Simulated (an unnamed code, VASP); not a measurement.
**Two plane-wave programs on H5Pt2**

```
CELL_PARAMETERS angstrom
3.98764 0.00000 0.00000
0.00000 3.98764 0.00000
0.00000 0.00000 4.08210
ATOMIC_POSITIONS crystal
H 0.75373 0.75373 0.88393
H 0.24627 0.24627 0.88393
H 0.24627 0.75373 0.88393
H 0.75373 0.24627 0.88393
H 0.50000 0.50000 0.31386
Pt 0.50000 0.00000 0.12701
Pt 0.00000 0.50000 0.12701
```

Alike in both runs: functional PBE; k mesh 10 × 10 × 10; occupations gaussian, width 0.1 eV; no spin polarisation.

The unnamed code relaxed the structure, and its values are those at the end. VASP's run is a single point on that final structure, the one shown.

```csv
,VASP,unnamed code
version,VASP 6.6.1,unnamed code
potentials or method,"VASP PAW PBE potentials, release 64 (H, Pt)","scalar-relativistic, plane waves, PAW"
plane-wave cutoff (eV),520,420
valence electrons in the cell,25,41
```

```csv
,VASP,unnamed code,unnamed code less VASP
gap on the k mesh at the Fermi level (eV),none,none,-
pressure (GPa),-0.1,0.0,+0.09
rms of the force components (eV/Å),0.015,0.000,-0.0146
```

A gap of «none» marks a metal or a gap that the smearing closes. The functional is the same, so the differences come from potentials, cutoffs and numerics. VASP's potentials hold 25 valence electrons a cell and the unnamed code's 41, so a difference there can come from the potentials and not from the codes.

Spin-orbit coupling is off throughout.

Time and hardware:

|  | unnamed code | VASP |
| --- | --- | --- |
| wall time | 190 s | not given |
| run on | 1 thread | 1 core |
| processor | Arm Neoverse V2 | Intel Xeon 6975P-C (Granite Rapids) |
| launch command | `dft run input.yaml --threads 1 --pin off --max-ram 2560MiB --backend cpu --events-out ev --progress --plain --runs-dir out` | `mpirun -np 1 vasp_std > vasp.out` |

Each time is that of a single run on a shared host, so it is rough. The unnamed code's time covers its whole relaxation, of 10 steps. The unnamed code was a development build.
